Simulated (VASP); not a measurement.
Si: single point with r2SCAN

The system is Si.

```
CELL_PARAMETERS angstrom
-2.63919 0.00000 0.00000
-1.31960 -2.28561 0.00000
0.00000 0.00000 13.50947
ATOMIC_POSITIONS crystal
Si 0.33333 0.33333 0.92686
Si 0.33333 0.33333 0.25279
Si 0.33333 0.33333 0.58983
Si 0.66667 0.66667 0.08428
Si 0.66667 0.66667 0.42131
Si 0.66667 0.66667 0.75834
```

This cell differs from its parent crystal: the distance across one plane changed.

```yaml
Program: VASP 6.6.1
Task: single point
Functional: r2SCAN
Potentials_or_basis: VASP PAW PBE potentials, release 64 (Si)
Cutoff: 520 eV
k_mesh: 25 × 25 × 5
Occupations: gaussian, width 0.15 eV
Spin: no spin polarisation
Dipole_correction: no
Further_INCAR_settings: ALGO = Normal; EDIFF = 1e-06; NBANDS = 21
```

```json
{
 "Pressure": "1.1 GPa",
 "Largest force": "0.373 eV/Å",
 "Band gap on the k mesh": "zero (bands 12 and 13 overlap by 13.57 eV)"
}
```

Forces in eV/Å, atoms in the order of the input:
```
Si   0.000  0.000 -0.373
Si   0.000  0.000  0.014
Si   0.000  0.000 -0.007
Si   0.000  0.000  0.373
Si   0.000  0.000  0.007
Si   0.000  0.000 -0.014
```

Stress tensor (GPa, compression positive):
```
1.14 0.00 0.00
0.00 1.14 0.00
0.00 0.00 1.00
```

Levels at points of the mesh, in eV from the Fermi level:
```csv
k point,band 10,band 11,band 12,band 13,band 14,band 15
"(0.00, 0.00, 0.00)",4.02,4.18,10.01,10.01,10.67,10.67
```

It took 18 min on 1 thread of Intel(R) Xeon(R) Platinum 8559C (Emerald Rapids), on a shared host, peak memory 0.45 GiB.

Caveat: the cell differs from its parent crystal (the distance across one plane changed); the PAW data sets were made with another functional, which shifts forces and pressure a little.
